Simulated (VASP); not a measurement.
# C (R-3m) in VASP: single point with r2SCAN

Aim: the single point of C with r2SCAN.

Program: VASP 6.6.1. These are calculated values, not measurements. Logs are shortened: lines on timing, memory, paths and dates and some standing lists are left out, and cuts for length are marked.

## (1) The cell of the first run

Symmetry: R-3m, No. 166, trigonal system. Conventional cell: a = 2.455 Å, b = 2.455 Å, c = 20.743 Å, α = 90.00°, β = 90.00°, γ = 120.00°. C (site symmetry 3m) has 3 C at 1.42 Å within 1.9 Å. C (site symmetry 3m) has 3 C at 1.42 Å within 1.9 Å.

## (2) Single point, r2SCAN

File POSCAR:

```
C
1.0
    1.2275050107      0.7087003484      6.9141690043
   -1.2275050107      0.7087003484      6.9141690043
    0.0000000000     -1.4174006968      6.9141690043
C
4
Direct
    0.9191129941      0.9191129941      0.9191129941
    0.2524458879      0.2524458879      0.2524458879
    0.7475541121      0.7475541121      0.7475541121
    0.0808870059      0.0808870059      0.0808870059
```

File INCAR.step1:

```
ALGO = Normal ; EDIFF = 1E-5
ENCUT = 880 ; GGA = PE
GGA_COMPAT = False ; ISMEAR = -1
KPAR = 8 ; LASPH = True
LCHARG = False ; LREAL = False
LWAVE = True ; NBANDS = 16
NELM = 120 ; PREC = Accurate
SIGMA = 0.02
```

File INCAR.step2:

```
ALGO = Normal ; EDIFF = 1E-6
ENCUT = 880 ; GGA_COMPAT = False
ISIF = 2 ; ISMEAR = -1
ISTART = 1 ; KPAR = 8
LASPH = True ; LCHARG = False
LMIXTAU = True ; LREAL = False
LWAVE = False ; METAGGA = R2SCAN
NBANDS = 16 ; NELM = 120
PREC = Accurate ; SIGMA = 0.02
```

File KPOINTS:

```
k-points
0
Gamma
  12 12 12
```

Potentials or basis: VASP PAW PBE potentials, release 64 (C).

Launch:

```
$ cat potpaw_PBE.64/C/POTCAR > POTCAR
$ cp INCAR.step1 INCAR
$ mpirun -np 8 vasp_std > vasp.out
$ cp INCAR.step2 INCAR
$ mpirun -np 8 vasp_std > vasp.out
```

OUTCAR:

```text
EDIFF = 1E-6
   ENCUT = 880
   ISIF = 2
   ISMEAR = -1
   ISTART = 1
   LASPH = True
   LREAL = False
   METAGGA = R2SCAN
   NELM = 120
   PREC = Accurate

 ion  position               nearest neighbor table
   1  0.919  0.919  0.919-   2 1.42   2 1.42   2 1.42
   2  0.252  0.252  0.252-   1 1.42   1 1.42   1 1.42
   3  0.748  0.748  0.748-   4 1.42   4 1.42   4 1.42
   4  0.081  0.081  0.081-   3 1.42   3 1.42   3 1.42

  LATTYP: Found a trigonal (rhomboedric) cell.
 ALAT       =     7.0579570525
 COS(alpha) =     0.9395051338

  Lattice vectors:

 A1 = (   1.2275050107,   0.7087003484,   6.9141690043)
 A2 = (  -1.2275050107,   0.7087003484,   6.9141690043)
 A3 = (   0.0000000000,  -1.4174006968,   6.9141690043)

Analysis of symmetry for initial positions (statically):
=====================================================================
 Subroutine PRICEL returns:
 Original cell was already a primitive cell.

 Routine SETGRP: Setting up the symmetry group for a
 trigonal (rhombohedral) supercell.

 Subroutine GETGRP returns: Found 12 space group operations
 (whereof 12 operations were pure point group operations)
 out of a pool of 12 trial point group operations.

The static configuration has the point symmetry D_3d.

Analysis of symmetry for dynamics (positions and initial velocities):
=====================================================================
 Subroutine PRICEL returns:
 Original cell was already a primitive cell.

 Routine SETGRP: Setting up the symmetry group for a
 trigonal (rhombohedral) supercell.

 Subroutine GETGRP returns: Found 12 space group operations
 (whereof 12 operations were pure point group operations)
 out of a pool of 12 trial point group operations.

The dynamic configuration has the point symmetry D_3d.

 Subroutine INISYM returns: Found 12 space group operations
 (whereof 12 operations are pure point group operations),
 and found     1 'primitive' translations

----------------------------------------------------------------------------------------

                                     Primitive cell

  volume of cell :      36.0892

  direct lattice vectors                    reciprocal lattice vectors
     1.227505011  0.708700348  6.914169004     0.407330313  0.235172266  0.048210180
    -1.227505011  0.708700348  6.914169004    -0.407330313  0.235172266  0.048210180
     0.000000000 -1.417400697  6.914169004     0.000000000 -0.470344531  0.048210180

[... 82 lines left out ...]
   LNONCOLLINEAR =      F non collinear calculations
   LSORBIT =      F    spin-orbit coupling
   LASPH  =      T    aspherical Exc in radial PAW
   ENCUT  =  880.0 eV  64.68 Ry    8.04 a.u.  17.07 17.07 17.07*2*pi/ulx,y,z
   NELM   =    120;   NELMIN=  2; NELMDL=  0     # of ELM steps
   EDIFF  = 0.1E-05   stopping-criterion for ELM
   LREAL  =      F    real-space projection
[... 7 lines left out ...]
   TEBEG  =    0.0;   TEEND  =   0.0 temperature during run
   PSTRESS=    0.0 pullay stress
   NELECT =      16.0000    total number of electrons
   NUPDOWN=      -1.0000    fix difference up-down
   EMIN   =  10.00;   EMAX   =-10.00  energy-range for DOS
   EFERMI =   0.00;   METHOD = LEGACY
   ISMEAR =    -1;   SIGMA  =   0.02  broadening in eV -4-tet -1-fermi 0-gaus
   EFERMI_NEDOS =   21; number of points for ismear=-14 and -15
   IALGO  =     38    algorithm
   IMIX   =      4    mixing-type and parameters
     AMIX     =   0.40;   BMIX     =  1.00
     AMIX_MAG =   1.60;   BMIX_MAG =  1.00
  volume/ion in A,a.u.               =       9.02        60.89
  Fermi-wavevector in a.u.,A,eV,Ry     =   1.248310  2.358964 21.201656  1.558278
  Thomas-Fermi vector in A             =   2.382402
   LORBIT       =      0    0 simple, 1 ext, 2 COOP (PROOUT), +10 PAW based schemes
   METAGGA = R2SCAN    functional components
   LHFCALC =     F    Hartree Fock is set to
   AEXX    =    0.0000 exact exchange contribution
   IVDW    =     0    specifies the selected vdW correction
   LEPSILON=     F    determine dielectric tensor
   LRPA    =     F    only Hartree local field effects (RPA)
 non-spin polarized calculation
  energy-cutoff  :      880.00
  volume of cell :       36.09
 maximum number of plane-waves:      2159
 NGX is ok and might be reduce to    70

 number of electron      16.0000000 magnetization

 Free energy of the ion-electron system (eV)
  ---------------------------------------------------
  ext. energy  EPLUGINS =         0.00000000
  ---------------------------------------------------
  free energy    TOTEN  =       -39.77776932 eV

  energy without entropy =      -39.77775529  energy(sigma->0) =      -39.77776230

 E-fermi :   4.4328     XC(G=0): -10.9254

 val. band max:        4.3056234128   @ k =  -0.3333   0.3333   0.0000
 cond. band min:       4.5600515068   @ k =  -0.3333   0.3333   0.0000
 fundamental gap:      0.2544280940
 Fermi energy:         4.4328345646

 k-point     1 :       0.0000    0.0000    0.0000
  band No.  band energies     occupation
      1     -16.5252      2.00000
      2     -16.2844      2.00000
      3      -4.5079      2.00000
      4      -2.7593      2.00000
      5       1.2330      2.00000
      6       1.2330      2.00000
[... 433 lines left out ...]
      3      -9.2814      2.00000
      4      -9.1929      2.00000
      5      -4.3321      2.00000
      6      -4.3053      2.00000
[... 8 lines left out ...]
     15      17.0874      0.00000
     16      19.3224      0.00000

 [... further k-points ...]

------------------------ aborting loop because EDIFF is reached ----------------------------------------

  FORCE on cell =-STRESS in cart. coord.  units (eV):
  Direction    XX          YY          ZZ          XY          YZ          ZX
  --------------------------------------------------------------------------------------
  -------------------------------------------------------------------------------------
  Total        0.2039541      0.2039541      0.2471027      0.0000000      0.0000000     -0.0000000
  in kB        9.0545296      9.0545296     10.9701067      0.0000000      0.0000000     -0.0000000
  external PRESSURE =       9.6930553 kB  Pullay stress =       0.0000000 kB

 VOLUME and BASIS-vectors are now :
 -----------------------------------------------------------------------------
  energy-cutoff  :      880.00
  volume of cell :       36.09
      direct lattice vectors                 reciprocal lattice vectors
     1.227505011  0.708700348  6.914169004     0.407330313  0.235172266  0.048210180
    -1.227505011  0.708700348  6.914169004    -0.407330313  0.235172266  0.048210180
     0.000000000 -1.417400697  6.914169004     0.000000000 -0.470344531  0.048210180

 POSITION                                       TOTAL-FORCE (eV/Angst)
 -----------------------------------------------------------------------------------
      0.00000      0.00000     19.06471         0.000000      0.000000     -0.004518
      0.00000      0.00000      5.23636         0.000000      0.000000     -0.014157
      0.00000      0.00000     15.50615         0.000000      0.000000      0.014157
      0.00000      0.00000      1.67780         0.000000      0.000000      0.004518
 -----------------------------------------------------------------------------------
    total drift:                                0.000000      0.000000     -0.000000

  FREE ENERGIE OF THE ION-ELECTRON SYSTEM (eV)
  ---------------------------------------------------
  free  energy   TOTEN  =       -39.7777693173 eV

  energy  without entropy=      -39.7777552852  energy(sigma->0) =      -39.77776230
```

OUTCAR.step1:

```text
EDIFF = 1E-5
   ENCUT = 880
   GGA = PE
   ISMEAR = -1
   LASPH = True
   LREAL = False
[... 684 lines left out ...]
      0.00000      0.00000      5.23636         0.000000      0.000000     -0.022002
      0.00000      0.00000     15.50615         0.000000     -0.000000      0.022002
      0.00000      0.00000      1.67780         0.000000      0.000000      0.005009
 -----------------------------------------------------------------------------------
    total drift:                                0.000000      0.000000     -0.000000

  FREE ENERGIE OF THE ION-ELECTRON SYSTEM (eV)
  ---------------------------------------------------
  free  energy   TOTEN  =       -36.8791884013 eV

  energy  without entropy=      -36.8791685817  energy(sigma->0) =      -36.87917849
```

OSZICAR.step1:

```text
N       E                     dE             d eps       ncg     rms          rms(c)
DAV:   1     0.595891708007E+02    0.59589E+02   -0.10651E+04  6048   0.139E+03
DAV:   2    -0.352725027703E+02   -0.94862E+02   -0.85339E+02  8304   0.231E+02
DAV:   3    -0.393211907472E+02   -0.40487E+01   -0.40157E+01  8352   0.443E+01
DAV:   4    -0.393564112325E+02   -0.35220E-01   -0.35208E-01  7280   0.484E+00
DAV:   5    -0.393569242203E+02   -0.51299E-03   -0.51294E-03  8168   0.562E-01    0.909E+00
DAV:   6    -0.374722666320E+02    0.18847E+01   -0.12683E+00  7208   0.711E+00    0.531E+00
DAV:   7    -0.368698559729E+02    0.60241E+00   -0.15707E+00  7528   0.804E+00    0.151E+00
DAV:   8    -0.368803619148E+02   -0.10506E-01   -0.75983E-02  7192   0.166E+00    0.330E-01
DAV:   9    -0.368789552331E+02    0.14067E-02   -0.21134E-03  7840   0.325E-01    0.100E-01
DAV:  10    -0.368791830951E+02   -0.22786E-03   -0.60213E-04  6496   0.159E-01    0.593E-02
DAV:  11    -0.368791884013E+02   -0.53062E-05   -0.25343E-05  7544   0.355E-02
   1 F= -.36879188E+02 E0= -.36879178E+02  d E =-.198196E-04
```

Run time: 48 min. Hardware: 8 MPI ranks of AMD EPYC 7R43 (Zen 3), shared host; peak memory 0.81 GiB.

What came out:

- Free energy: -39.7778 eV
- Pressure: 1.0 GPa
- Largest force: 0.014 eV/Å

Forces in eV/Å, atoms in the order of the input:
```
C    0.000  0.000 -0.005
C    0.000  0.000 -0.014
C    0.000  0.000  0.014
C    0.000  0.000  0.005
```

Stress tensor (GPa, compression positive):
```
0.91 0.00 0.00
0.00 0.91 0.00
0.00 0.00 1.10
```

Caveat: the PAW data sets were made with another functional, which shifts forces and pressure a little.
